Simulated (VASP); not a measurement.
Input of a VASP 6.6.1 run:

Contents of INCAR:

```
SYSTEM = AlGa3Sb2
  PREC = Accurate
  ENCUT = 500
  EDIFF = 1E-6
  ISMEAR = 0
  SIGMA = 0.2
  LREAL = .FALSE.
  LASPH = .TRUE.
  NELM = 120
  ALGO = Normal
  ISIF = 2
  LWAVE = .FALSE.
  LCHARG = .FALSE.
  GGA = PE
  NBANDS = 35
  GGA_COMPAT = .FALSE.
```

Contents of KPOINTS:

```
Automatic mesh
0
G
  4 4 2
  0 0 0
```

POSCAR

```
AlGa3Sb2
1.0
    5.2155540183     -0.0000000033      0.0000000000
   -2.6077770063      4.5168022763      0.0000000000
    0.0000000000      0.0000000000     10.1712696870
Al Ga Sb
1 3 2
Direct
    0.0000000000      0.0000000000      0.5000000000
    0.0000000000      0.0000000000      0.7567796179
    0.0000000000      0.0000000000      0.2432203821
    0.0000000000      0.0000000000      0.0000000000
    0.3333333333      0.6666666667      0.0000000000
    0.6666666667      0.3333333333      0.0000000000
```

Potentials or basis: VASP PAW PBE potentials, release 64 (Al, Ga_d, Sb).

Run with:

```sh
$ cat potpaw_PBE.64/Al/POTCAR potpaw_PBE.64/Ga_d/POTCAR potpaw_PBE.64/Sb/POTCAR > POTCAR
$ mpirun -np 1 vasp_std > vasp.out
```

Q: Predict the band gap on the k mesh.

A: Zero (bands 26 and 27 overlap by 0.82 eV).

Q: Estimate the pressure.

A: 0.4 GPa.

Q: What does it give for the largest force?

A: 0.018 eV/Å.

Forces on the atoms (eV/Å):
```
Al   0.000  0.000  0.000
Ga   0.000  0.000 -0.018
Ga   0.000  0.000  0.018
Ga   0.000  0.000  0.000
Sb   0.000  0.000  0.000
Sb   0.000  0.000  0.000
```

Caveat: spin-orbit coupling is left out, which moves the levels of the heavy elements.

Time and hardware: the PBE single point behind this (6 atoms in its input) took 2 min of wall time on one MPI rank of Intel Xeon (Emerald Rapids). The host was shared, so the time is rough.
